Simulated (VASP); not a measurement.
# MgS (P6_3mc) in VASP: relaxation of cell and atoms with PBEsol

Aim: the relaxation of cell and atoms of MgS with PBEsol.

All numbers are computed with VASP 6.6.1; they aren't measurements. Logs are shortened: lines on timing, memory, paths and dates and some standing lists are left out, and cuts for length are marked.

### 1 The cell of the first run

The structure is hexagonal, space group P6_3mc (No. 186). Conventional cell: a = 4.010 Å, b = 4.010 Å, c = 6.548 Å, α = 90.00°, β = 90.00°, γ = 120.00°. Within 3.2 Å of Mg (site symmetry 3m) lie 4 S at 2.46 Å. Within 3.2 Å of S (site symmetry 3m) lie 4 Mg at 2.46 Å.

### 2 Relaxation of cell and atoms, PBEsol

INCAR

```
PREC = Accurate
ENCUT = 600
EDIFF = 1E-7
ISMEAR = 0
SIGMA = 0.02
LREAL = F
LASPH = T
NELM = 120
ALGO = Normal
ISIF = 3
LWAVE = F
LCHARG = F
GGA = PS
IBRION = 2
NSW = 80
EDIFFG = -0.01
GGA_COMPAT = F
NELMIN = 4
```

KPOINTS

```
Automatic mesh
0
Gamma
  7 7 4
```

POSCAR

```
MgS
1.0
    4.0100000000      0.0000000000      0.0000000000
   -2.0050000000      3.4727618692      0.0000000000
    0.0000000000      0.0000000000      6.5483300000
Mg S
2 2
Direct
    0.3333333333      0.6666666667      0.0000000000
    0.6666666667      0.3333333333      0.5000000000
    0.3333333333      0.6666666667      0.3750000000
    0.6666666667      0.3333333333      0.8750000000
```

Potentials or basis: VASP PAW PBE potentials, release 64 (Mg, S).

Run with:

```sh
cat potpaw_PBE.64/Mg/POTCAR potpaw_PBE.64/S/POTCAR > POTCAR
mpirun -np 1 vasp_std > vasp.out
```

OUTCAR:

```text
PREC = Accurate
   ENCUT = 600
   EDIFF = 1E-7
   ISMEAR = 0
   LREAL = F
   LASPH = T
   NELM = 120
   ISIF = 3
   GGA = PS
   IBRION = 2
   NSW = 80
   EDIFFG = -0.01
   NELMIN = 4

 ion  position               nearest neighbor table
   1  0.333  0.667  0.000-   4 2.46   4 2.46   4 2.46   3 2.46
   2  0.667  0.333  0.500-   3 2.46   3 2.46   3 2.46   4 2.46
   3  0.333  0.667  0.375-   2 2.46   2 2.46   2 2.46   1 2.46
   4  0.667  0.333  0.875-   1 2.46   1 2.46   1 2.46   2 2.46

  LATTYP: Found a hexagonal cell.
 ALAT       =     4.0100000000
 C/A-ratio  =     1.6330000000

  Lattice vectors:

 A1 = (   4.0100000000,   0.0000000000,   0.0000000000)
 A2 = (  -2.0050000000,   3.4727618692,   0.0000000000)
 A3 = (   0.0000000000,   0.0000000000,   6.5483300000)

Analysis of symmetry for initial positions (statically):
=====================================================================
 Subroutine PRICEL returns:
 Original cell was already a primitive cell.

 Routine SETGRP: Setting up the symmetry group for a
 hexagonal supercell.

 Subroutine GETGRP returns: Found 12 space group operations
 (whereof  6 operations were pure point group operations)
 out of a pool of 24 trial point group operations.

The static configuration has the point symmetry C_3v.
 The point group associated with its full space group is C_6v.

Analysis of symmetry for dynamics (positions and initial velocities):
=====================================================================
 Subroutine PRICEL returns:
 Original cell was already a primitive cell.

 Routine SETGRP: Setting up the symmetry group for a
 hexagonal supercell.

 Subroutine GETGRP returns: Found 12 space group operations
 (whereof  6 operations were pure point group operations)
 out of a pool of 24 trial point group operations.

The dynamic configuration has the point symmetry C_3v.
 The point group associated with its full space group is C_6v.

 Subroutine INISYM returns: Found 12 space group operations
 (whereof  6 operations are pure point group operations),
 and found     1 'primitive' translations

----------------------------------------------------------------------------------------

                                     Primitive cell

  volume of cell :      91.1906

  direct lattice vectors                    reciprocal lattice vectors
     4.010000000  0.000000000  0.000000000     0.249376559  0.143977623  0.000000000
    -2.005000000  3.472761869  0.000000000     0.000000000  0.287955246  0.000000000
     0.000000000  0.000000000  6.548330000     0.000000000  0.000000000  0.152710691

  length of vectors
     4.010000000  4.010000000  6.548330000     0.287955246  0.287955246  0.152710691

  position of ions in fractional coordinates (direct lattice)
     0.333333333  0.666666667  0.000000000
     0.666666667  0.333333333  0.500000000
     0.333333333  0.666666667  0.375000000
     0.666666667  0.333333333  0.875000000

  ion indices of the primitive-cell ions
   primitive index   ion index
                 1           1
                 2           2
                 3           3
                 4           4

----------------------------------------------------------------------------------------

 KPOINTS: Automatic mesh

Automatic generation of k-mesh.
 Grid dimensions read from file:
 generate k-points for:    7    7    4

 Generating k-lattice:

  Cartesian coordinates                     Fractional coordinates (reciprocal lattice)
     0.035625223  0.020568232  0.000000000     0.142857143  0.000000000  0.000000000
     0.000000000  0.041136464  0.000000000     0.000000000  0.142857143  0.000000000
     0.000000000  0.000000000  0.038177673     0.000000000  0.000000000  0.250000000

  Length of vectors
     0.041136464  0.041136464  0.038177673

  Shift w.r.t. Gamma in fractional coordinates (k-lattice)
     0.000000000  0.000000000  0.000000000

 Subroutine IBZKPT returns following result:
 ===========================================

 Found     24 irreducible k-points:

 Following reciprocal coordinates:
            Coordinates               Weight
  0.000000  0.000000  0.000000      1.000000
  0.142857  0.000000  0.000000      6.000000
  0.285714  0.000000  0.000000      6.000000
  0.428571  0.000000  0.000000      6.000000
  0.142857  0.142857  0.000000      6.000000
  0.285714  0.142857  0.000000     12.000000
[... 16 lines left out ...]
  0.428571  0.142857  0.500000      6.000000
  0.285714  0.285714  0.500000      6.000000
   k-points           NKPTS =     24   k-points in BZ     NKDIM =     24   number of bands    NBANDS=     12
   number of dos      NEDOS =    301   number of ions     NIONS =      4
   total plane-waves  NPLWV =  55296
   dimension x,y,z NGX =    32 NGY =   32 NGZ =   54
   dimension x,y,z NGXF=    64 NGYF=   64 NGZF=  108
   ions per type =               2   2
   NGX,Y,Z   is equivalent  to a cutoff of  13.27, 13.27, 13.71 a.u.
   NGXF,Y,Z  is equivalent  to a cutoff of  26.53, 26.53, 27.42 a.u.
 SYSTEM =  unknown system
   PREC   = accura    normal or accurate (medium, high low for compatibility)
   ISTART =      0    job   : 0-new  1-cont  2-samecut
   ICHARG =      2    charge: 1-file 2-atom 10-const
   ISPIN  =      1    spin polarized calculation?
   LNONCOLLINEAR =      F non collinear calculations
   LSORBIT =      F    spin-orbit coupling
   LASPH  =      T    aspherical Exc in radial PAW
   ENCUT  =  600.0 eV  44.10 Ry    6.64 a.u.   8.01  8.01 13.08*2*pi/ulx,y,z
   NELM   =    120;   NELMIN=  4; NELMDL= -5     # of ELM steps
   EDIFF  = 0.1E-06   stopping-criterion for ELM
   LREAL  =      F    real-space projection
   EDIFFG = -.1E-01   stopping-criterion for IOM
   NSW    =     80    number of steps for IOM
   IBRION =      2    ionic relax: 0-MD 1-quasi-New 2-CG
   NFREE  =      1    steps in history (QN), initial steepest desc. (CG)
   ISIF   =      3    stress and relaxation
   ISYM   =      2    0-nonsym 1-usesym 2-fastsym
   POTIM  = 0.5000    time-step for ionic-motion
   TEBEG  =    0.0;   TEEND  =   0.0 temperature during run
   PSTRESS=    0.0 pullay stress
   NELECT =      16.0000    total number of electrons
   NUPDOWN=      -1.0000    fix difference up-down
   EMIN   =  10.00;   EMAX   =-10.00  energy-range for DOS
   EFERMI =   0.00;   METHOD = LEGACY
   ISMEAR =     0;   SIGMA  =   0.02  broadening in eV -4-tet -1-fermi 0-gaus
   EFERMI_NEDOS =   21; number of points for ismear=-14 and -15
   IALGO  =     38    algorithm
   IMIX   =      4    mixing-type and parameters
     AMIX     =   0.40;   BMIX     =  1.00
     AMIX_MAG =   1.60;   BMIX_MAG =  1.00
  volume/ion in A,a.u.               =      22.80       153.85
  Fermi-wavevector in a.u.,A,eV,Ry     =   0.916498  1.731930 11.428466  0.839969
  Thomas-Fermi vector in A             =   2.041360
   LORBIT       =      0    0 simple, 1 ext, 2 COOP (PROOUT), +10 PAW based schemes
   GGA     = PS    functional components
   LHFCALC =     F    Hartree Fock is set to
   AEXX    =    0.0000 exact exchange contribution
   IVDW    =     0    specifies the selected vdW correction
   LEPSILON=     F    determine dielectric tensor
   LRPA    =     F    only Hartree local field effects (RPA)
 conjugate gradient relaxation of ions
 non-spin polarized calculation
 Gauss-broadening in eV      SIGMA  =   0.02
  energy-cutoff  :      600.00
  volume of cell :       91.19
 maximum number of plane-waves:      3058
   NGX = 17   NGY = 17   NGZ = 27

--------------------------------------- Ionic step        1  -------------------------------------------

 number of electron      15.9999999 magnetization

 Free energy of the ion-electron system (eV)
  ---------------------------------------------------
  ext. energy  EPLUGINS =         0.00000000
  ---------------------------------------------------
  free energy    TOTEN  =       -17.86641689 eV

  energy without entropy =      -17.86641689  energy(sigma->0) =      -17.86641689

------------------------ aborting loop because EDIFF is reached ----------------------------------------

  FORCE on cell =-STRESS in cart. coord.  units (eV):
  Direction    XX          YY          ZZ          XY          YZ          ZX
  --------------------------------------------------------------------------------------
  -------------------------------------------------------------------------------------
  Total       -0.2663738     -0.2663738     -0.5784631      0.0000000      0.0000000     -0.0000000
  in kB       -4.6800674     -4.6800674    -10.1633368      0.0000000      0.0000000     -0.0000000
  external PRESSURE =      -6.5078239 kB  Pullay stress =       0.0000000 kB
[... 95 lines left out ...]
  FREE ENERGIE OF THE ION-ELECTRON SYSTEM (eV)
  ---------------------------------------------------
  free  energy   TOTEN  =       -17.8698611344 eV

  energy  without entropy=      -17.8698611344  energy(sigma->0) =      -17.86986113

[... ionic steps 4 to 7 ...]

--------------------------------------- Ionic step        8  -------------------------------------------

 number of electron      15.9999999 magnetization

------------------------ aborting loop because EDIFF is reached ----------------------------------------

  FORCE on cell =-STRESS in cart. coord.  units (eV):
  Direction    XX          YY          ZZ          XY          YZ          ZX
  --------------------------------------------------------------------------------------
  -------------------------------------------------------------------------------------
  Total       -0.0460003     -0.0460003     -0.0084434      0.0000000      0.0000000      0.0000000
  in kB       -0.8172547     -0.8172547     -0.1500078      0.0000000      0.0000000      0.0000000
  external PRESSURE =      -0.5948391 kB  Pullay stress =       0.0000000 kB
[... 61 lines left out ...]
  energy  without entropy=      -17.8735789548  energy(sigma->0) =      -17.87357895

--------------------------------------- Ionic step       10  -------------------------------------------

 number of electron      15.9999999 magnetization

 Free energy of the ion-electron system (eV)
  ---------------------------------------------------
  ext. energy  EPLUGINS =         0.00000000
  ---------------------------------------------------
  free energy    TOTEN  =       -17.87361459 eV

  energy without entropy =      -17.87361459  energy(sigma->0) =      -17.87361459

 E-fermi :   1.2746     XC(G=0):  -8.5953

 val. band max:        1.1654815006   @ k =   0.0000   0.0000   0.0000
 cond. band min:       4.4810755382   @ k =   0.0000   0.0000   0.0000
 fundamental gap:      3.3155940377
 Fermi energy:         1.2746251741

 k-point     1 :       0.0000    0.0000    0.0000
  band No.  band energies     occupation
      1     -10.2574      2.00000
      2      -9.5032      2.00000
      3      -2.1308      2.00000
      4       0.5941      2.00000
      5       0.5941      2.00000
      6       1.0215      2.00000
      7       1.0215      2.00000
      8       1.1655      2.00000
      9       4.4811      0.00000
     10       5.7599      0.00000
     11       8.5807      0.00000
     12       8.5807      0.00000
[... 374 lines left out ...]
  FREE ENERGIE OF THE ION-ELECTRON SYSTEM (eV)
  ---------------------------------------------------
  free  energy   TOTEN  =       -17.8736145906 eV

  energy  without entropy=      -17.8736145906  energy(sigma->0) =      -17.87361459

 reached required accuracy - stopping structural energy minimisation
```

It took 3.9 min on 1 thread of Intel Xeon (Emerald Rapids), shared host; peak memory 0.24 GiB.

Results:

| Property | Result |
| --- | --- |
| Free energy | -17.8736 eV |
| Relaxed volume | 22.52 Å³/atom |
| Relaxed cell | a = 4.026 Å, b = 4.026 Å, c = 6.419 Å, α = 90.00°, β = 90.00°, γ = 120.00° |
| Space group after relaxing (to 0.1 Å) | P6_3mc (No. 186) |
| Energy gained by relaxing | 1.8 meV/atom |
| Ionic steps | 10 |
| Pressure after relaxing | 0.0 GPa |
| Band gap on the k mesh | 3.32 eV |

The path:
```tsv
step	energy change (eV)	largest force (eV/Å)	pressure (GPa)	volume (Å³)
1	0.0000	0.0598	-0.65	91.19
2	-0.0034	0.0579	0.12	89.97
3	-0.0034	0.0579	0.15	89.92
4	-0.0047	0.0477	0.12	89.96
5	-0.0068	0.0204	0.01	90.10
6	-0.0053	0.0228	-0.24	90.36
7	-0.0072	0.0070	-0.06	90.19
8	-0.0072	0.0080	-0.06	90.18
9	-0.0072	0.0077	0.07	89.98
10	-0.0072	0.0004	0.00	90.08
```

Final structure:
```yaml
crystal:
  lattice:
    - [4.02554, 0.00000, 0.00000]
    - [-2.01277, 3.48622, 0.00000]
    - [0.00000, 0.00000, 6.41883]
  atoms:
    - { symbol: Mg, position: [0.33333, 0.66667, 0.99647] }
    - { symbol: Mg, position: [0.66667, 0.33333, 0.49647] }
    - { symbol: S, position: [0.33333, 0.66667, 0.37853] }
    - { symbol: S, position: [0.66667, 0.33333, 0.87853] }
```

Caveat: the PAW data sets were made with another functional, which shifts forces and pressure a little.
